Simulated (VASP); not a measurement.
Input of a VASP 6.6.1 run:

File INCAR:

```
SYSTEM = MoSeS
  ALGO = Normal
  DIPOL = 0.5 0.5 0.284
  EDIFF = 1E-6
  ENCUT = 400
  GGA_COMPAT = .FALSE.
  IDIPOL = 3
  ISIF = 2
  ISMEAR = 0
  LASPH = .TRUE.
  LCHARG = .TRUE.
  LDIPOL = .TRUE.
  LELF = .TRUE.
  LREAL = .FALSE.
  LVACPOTAV = .TRUE.
  LVHAR = .TRUE.
  LWAVE = .FALSE.
  NBANDS = 20
  NELM = 120
  NELMDL = -8
  PREC = Accurate
  SIGMA = 0.03
```

The input KPOINTS:

```
k-points
0
G
  12 12 1
  0 0 0
```

The input POSCAR:

```
MoSeS
1.0
    3.1813145271      0.0000000000      0.0000000000
   -1.5906572636      2.7550991979      0.0000000000
    0.0000000000      0.0000000000     30.1999999990
S Mo Se
1 1 1
Direct
    0.6666666667      0.3333333333      0.2318142410
    0.3333333333      0.6666666667      0.2821020005
    0.6666666667      0.3333333333      0.3380705135
```

Potentials or basis: VASP PAW LDA potentials, release 64 (S, Mo_sv, Se).

Launch:

```sh
$ cat potpaw_LDA.64/S/POTCAR potpaw_LDA.64/Mo_sv/POTCAR potpaw_LDA.64/Se/POTCAR > POTCAR
$ mpirun -np 1 vasp_std > vasp.out
```

Question: Estimate the largest force.

Answer: 0.078 eV/Å.

Question: Estimate the band gap on the k mesh.

Answer: 1.76 eV.

Forces on the atoms (eV/Å):
```
S    0.000  0.000 -0.021
Mo   0.000  0.000 -0.057
Se   0.000  0.000  0.078
```

Timing: the LDA single point behind this (3 atoms in its input) needed 2.5 min on one MPI rank of Intel Xeon 8481C. The host was shared with other jobs.
